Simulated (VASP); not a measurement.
# CrO2 in VASP: notebook, part 3 of 3

VASP 6.6.1. Earlier steps stand in the parts before.

**6. Single point, PBE**

This run uses another cell than the first one.

INCAR reads:

```
PREC = Accurate
ENCUT = 520
EDIFF = 1E-6
ISMEAR = -1
SIGMA = 0.02
LREAL = F
LASPH = T
NELM = 80
ALGO = Normal
ISIF = 2
LWAVE = F
LCHARG = T
LDIPOL = T
IDIPOL = 3
DIPOL = 0.5 0.5 0.312
GGA = PE
LELF = T
LVHAR = T
LVACPOTAV = T
NBANDS = 19
```

KPOINTS reads:

```
regular mesh
0
Gamma
  12 12 1
```

POSCAR reads:

```
CrO2
1.0
    2.6201596038      0.0000000000      0.0000000000
   -1.3100798019      2.2691247789      0.0000000000
    0.0000000000      0.0000000000     28.8147732808
Cr O
1 2
Direct
    0.3333333333      0.6666666667      0.3123397818
    0.6666666667      0.3333333333      0.3524670742
    0.6666666667      0.3333333333      0.2722124894
```

Potentials or basis: VASP PAW PBE potentials, release 64 (Cr_pv, O).

Launch:

```
$ cat potpaw_PBE.64/Cr_pv/POTCAR potpaw_PBE.64/O/POTCAR > POTCAR
$ mpirun -np 1 vasp_std > vasp.out
```

OUTCAR:

```text
PREC = Accurate
   ENCUT = 520
   EDIFF = 1E-6
   ISMEAR = -1
   LREAL = F
   LASPH = T
   NELM = 80
   ISIF = 2
   GGA = PE

 ion  position               nearest neighbor table
   1  0.333  0.667  0.312-   2 1.90   3 1.90   2 1.90   3 1.90   2 1.90   3 1.90
   2  0.667  0.333  0.352-   1 1.90   1 1.90   1 1.90
   3  0.667  0.333  0.272-   1 1.90   1 1.90   1 1.90

  LATTYP: Found a hexagonal cell.
 ALAT       =     2.6201596038
 C/A-ratio  =    10.9973351391

  Lattice vectors:

 A1 = (   2.6201596038,   0.0000000000,   0.0000000000)
 A2 = (  -1.3100798019,   2.2691247789,   0.0000000000)
 A3 = (   0.0000000000,   0.0000000000,  28.8147732808)

Analysis of symmetry for initial positions (statically):
=====================================================================
 Subroutine PRICEL returns:
 Original cell was already a primitive cell.

 Routine SETGRP: Setting up the symmetry group for a
 hexagonal supercell.

 Subroutine GETGRP returns: Found 12 space group operations
 (whereof  6 operations were pure point group operations)
 out of a pool of 24 trial point group operations.

The static configuration has the point symmetry C_3v.
 The point group associated with its full space group is D_3h.

Analysis of symmetry for dynamics (positions and initial velocities):
=====================================================================
 Subroutine PRICEL returns:
 Original cell was already a primitive cell.

 Routine SETGRP: Setting up the symmetry group for a
 hexagonal supercell.

 Subroutine GETGRP returns: Found 12 space group operations
 (whereof  6 operations were pure point group operations)
 out of a pool of 24 trial point group operations.

The dynamic configuration has the point symmetry C_3v.
 The point group associated with its full space group is D_3h.

 Subroutine INISYM returns: Found 12 space group operations
[... 113 lines left out ...]
     AMIX_MAG =   1.60;   BMIX_MAG =  1.00
  volume/ion in A,a.u.               =      57.11       385.37
  Fermi-wavevector in a.u.,A,eV,Ry     =   0.850246  1.606733  9.835909  0.722919
  Thomas-Fermi vector in A             =   1.966194
   LORBIT       =      0    0 simple, 1 ext, 2 COOP (PROOUT), +10 PAW based schemes
   GGA     = PE    functional components
   LHFCALC =     F    Hartree Fock is set to
   AEXX    =    0.0000 exact exchange contribution
   IVDW    =     0    specifies the selected vdW correction
   LEPSILON=     F    determine dielectric tensor
   LRPA    =     F    only Hartree local field effects (RPA)
 non-spin polarized calculation
  energy-cutoff  :      520.00
  volume of cell :      171.32
 maximum number of plane-waves:      4677
 NGX is ok and might be reduce to    20
   NGX =  9   NGY =  9   NGZ =107

 dipolmoment           0.000000      0.000000     -0.000000 electrons x Angstroem

 number of electron      24.0000011 magnetization

 dipolmoment           0.000000      0.000000      0.000002 electrons x Angstroem

 Free energy of the ion-electron system (eV)
  ---------------------------------------------------
  ext. energy  EPLUGINS =         0.00000000
  ---------------------------------------------------
  free energy    TOTEN  =       -24.64037748 eV

  energy without entropy =      -24.64037700  energy(sigma->0) =      -24.64037724

 E-fermi :  -4.9561     XC(G=0):  -2.2956

 val. band max:       -5.1446783307   @ k =   0.0000   0.0000   0.0000
 cond. band min:      -4.7536296636   @ k =   0.3333   0.3333   0.0000
 fundamental gap:      0.3910486671
 Fermi energy:        -4.9560534308

 k-point     1 :       0.0000    0.0000    0.0000
  band No.  band energies     occupation
      1     -49.4914      2.00000
      2     -49.2805      2.00000
      3     -49.2805      2.00000
      4     -25.6447      2.00000
      5     -23.8614      2.00000
      6     -12.1139      2.00000
[... 395 lines left out ...]
      6     -12.1108      2.00000
[... 11 lines left out ...]
     18       6.3786      0.00000
     19      10.0838      0.00000

------------------------ aborting loop because EDIFF is reached ----------------------------------------

  FORCE on cell =-STRESS in cart. coord.  units (eV):
  Direction    XX          YY          ZZ          XY          YZ          ZX
  --------------------------------------------------------------------------------------
  -------------------------------------------------------------------------------------
  Total        0.2194719      0.2194719      0.2210297      0.0000000      0.0000000      0.0000000
  in kB        2.0525234      2.0525234      2.0670919      0.0000000      0.0000000      0.0000000
  external PRESSURE =       2.0573796 kB  Pullay stress =       0.0000000 kB

 VOLUME and BASIS-vectors are now :
 -----------------------------------------------------------------------------
  energy-cutoff  :      520.00
  volume of cell :      171.32
      direct lattice vectors                 reciprocal lattice vectors
     2.620159604  0.000000000  0.000000000     0.381656140  0.220349275  0.000000000
    -1.310079802  2.269124779  0.000000000     0.000000000  0.440698550  0.000000000
     0.000000000  0.000000000 28.814773281     0.000000000  0.000000000  0.034704420

 POSITION                                       TOTAL-FORCE (eV/Angst)
 -----------------------------------------------------------------------------------
     -0.00000      1.51275      9.00000         0.000000     -0.000000     -0.000000
      1.31008      0.75637     10.15626        -0.000000      0.000000      0.121394
      1.31008      0.75637      7.84374        -0.000000      0.000000     -0.121394
 -----------------------------------------------------------------------------------
    total drift:                                0.000000     -0.000000     -0.000104

  FREE ENERGIE OF THE ION-ELECTRON SYSTEM (eV)
  ---------------------------------------------------
  free  energy   TOTEN  =       -24.6403774782 eV

  energy  without entropy=      -24.6403769959  energy(sigma->0) =      -24.64037724

 vacuum level on the upper side and lower side of the slab         2.129         2.129
```

OSZICAR:

```text
N       E                     dE             d eps       ncg     rms          rms(c)
DAV:   1     0.206373439518E+03    0.20637E+03   -0.12410E+04   882   0.100E+03
DAV:   2    -0.969870638452E+01   -0.21607E+03   -0.21051E+03  1006   0.281E+02
DAV:   3    -0.321456644613E+02   -0.22447E+02   -0.22366E+02   820   0.965E+01
DAV:   4    -0.324912580564E+02   -0.34559E+00   -0.34530E+00   866   0.135E+01
[... 17 lines left out ...]
DAV:  22    -0.246403707708E+02   -0.53337E-05   -0.15908E-07   554   0.233E-03    0.134E-03
DAV:  23    -0.246403745582E+02   -0.37874E-05   -0.15578E-07   527   0.291E-03    0.312E-04
DAV:  24    -0.246403761962E+02   -0.16380E-05   -0.49578E-08   489   0.803E-04    0.287E-04
DAV:  25    -0.246403772289E+02   -0.10327E-05   -0.30835E-08   481   0.951E-04    0.251E-04
DAV:  26    -0.246403774782E+02   -0.24927E-06   -0.66258E-09   493   0.340E-04
   1 F= -.24640377E+02 E0= -.24640377E+02  d E =-.482260E-06
```

stdout:

```text
POSCAR found type information on POSCAR CrO
 POSCAR found :  2 types and       3 ions
 scaLAPACK will be used
 LDA part: xc-table for (Slater+PW92), standard interpolation
 POSCAR, INCAR and KPOINTS ok, starting setup
 FFT: planning ... GRIDC
 FFT: planning ... GRID_SOFT
 FFT: planning ... GRID
 WAVECAR not read
 entering main loop
 -----------------------------------------------------------------------------
|                                                                             |
|           W    W    AA    RRRRR   N    N  II  N    N   GGGG   !!!           |
|           W    W   A  A   R    R  NN   N  II  NN   N  G    G  !!!           |
|           W    W  A    A  R    R  N N  N  II  N N  N  G       !!!           |
|           W WW W  AAAAAA  RRRRR   N  N N  II  N  N N  G  GGG   !            |
|           WW  WW  A    A  R   R   N   NN  II  N   NN  G    G                |
|           W    W  A    A  R    R  N    N  II  N    N   GGGG   !!!           |
|                                                                             |
|     Did not find any points to average over, which means that no vacuum     |
|     field-free region was found. Please increase the size of  your cell     |
|     in the dimension of the dipole correction to obtain accurate            |
|     workfunction values.                                                    |
|                                                                             |
 -----------------------------------------------------------------------------
```

Wall time 52 s (1 thread of Intel Xeon 6975P-C (Granite Rapids), shared host); peak memory 0.28 GiB.

Results:

* Free energy: -24.6404 eV
* Largest force: 0.121 eV/Å
* Band gap on the k mesh: 0.39 eV (least direct gap 1.60 eV)

Forces in eV/Å, atoms in the order of the input:
```
Cr   0.000  0.000  0.000
O    0.000  0.000  0.121
O    0.000  0.000 -0.121
```

Spin polarisation is off, so any magnetic state and its effect on volume and gap are missing.

**7. Summary**

```csv
level,potentials or basis,cell,smearing,gap on the mesh (eV),largest force (eV/Å)
LDA,"VASP PAW LDA potentials, release 64 (Cr_pv, O)","a = 2.565, b = 2.565, c = 28.815 Å, angles 90.0, 90.0, 120.0°, 3 atoms, atomic positions A",fermi-dirac 0.02 eV,0.50,0.19
PBEsol,"VASP PAW PBE potentials, release 64 (Cr_pv, O)","a = 2.587, b = 2.587, c = 28.815 Å, angles 90.0, 90.0, 120.0°, 3 atoms, atomic positions A",fermi-dirac 0.02 eV,0.47,0.12
PBE,"VASP PAW PBE potentials, release 64 (Cr_pv, O)","a = 2.599, b = 2.599, c = 28.815 Å, angles 90.0, 90.0, 120.0°, 3 atoms, atomic positions A",fermi-dirac 0.02 eV,0.40,0.64
LDA,"VASP PAW LDA potentials, release 64 (Cr_pv, O)","a = 2.599, b = 2.599, c = 28.815 Å, angles 90.0, 90.0, 120.0°, 3 atoms, atomic positions A",gaussian 0.01 eV,0.39,0.27
PBE,"VASP PAW PBE potentials, release 64 (Cr_pv, O)","a = 2.620, b = 2.620, c = 28.815 Å, angles 90.0, 90.0, 120.0°, 3 atoms, atomic positions B",fermi-dirac 0.02 eV,0.39,0.12
```

Alike in all rows: task single point; no spin polarisation; k mesh 12 × 12 × 1; cutoff (eV) 520.

Caveats: the PAW data sets were made with another functional, which shifts forces and pressure a little (at least some runs).

Total energies depend on the potentials used, so only differences within one code and one set of settings carry meaning.
